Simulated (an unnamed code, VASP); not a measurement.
As2O: VASP beside the unnamed code

```xyz
6
Lattice="6.2682 0.0000 0.0000 0.0000 6.2682 0.0000 0.0000 0.0000 2.7425" Properties=species:S:1:pos:R:3 pbc="T T T"
As    1.2867    1.2867    0.0000
As    1.8474    4.4208    1.3712
As    4.9815    4.9815    0.0000
As    4.4208    1.8474    1.3712
O     0.0000    0.0000    0.0000
O     3.1341    3.1341    1.3712
```

Alike in both runs: functional PBE; k mesh 6 × 6 × 14; occupations gaussian, width 0.1 eV; no spin polarisation.

The unnamed code relaxed the structure, and its values are those at the end. VASP's run is a single point on that final structure, the one shown.

```csv
,VASP,unnamed code
version,VASP 6.6.1,unnamed code
potentials or method,"VASP PAW PBE potentials, release 64 (As, O)","scalar-relativistic, plane waves, PAW"
plane-wave cutoff (eV),520,420
valence electrons in the cell,32,72
```

|  | VASP | unnamed code | unnamed code less VASP |
| --- | --- | --- | --- |
| gap on the k mesh at the Fermi level (eV) | none | none | - |
| pressure (GPa) | 0.4 | 0.0 | -0.40 |
| rms of the force components (eV/Å) | 0.063 | 0.002 | -0.0608 |

A gap of «none» marks a metal or a gap that the smearing closes. VASP's potentials hold 32 valence electrons a cell and the unnamed code's 72, so a difference there can come from the potentials and not from the codes.

Run times:

|  | VASP | unnamed code |
| --- | --- | --- |
| wall time | not given | 92 s |
| run on | 1 core | 1 thread |
| processor | Intel Xeon Platinum 8488C (Sapphire Rapids) | Arm Neoverse V2 |
| launch command | `mpirun -np 1 vasp_std > vasp.out` | `dft run input.yaml --threads 1 --pin off --max-ram 2560MiB --backend cpu --events-out ev --progress --plain --runs-dir out` |

Each time is that of a single run on a shared host, so it is rough. The unnamed code's time covers its whole relaxation, of 4 steps. The unnamed code was a development build.
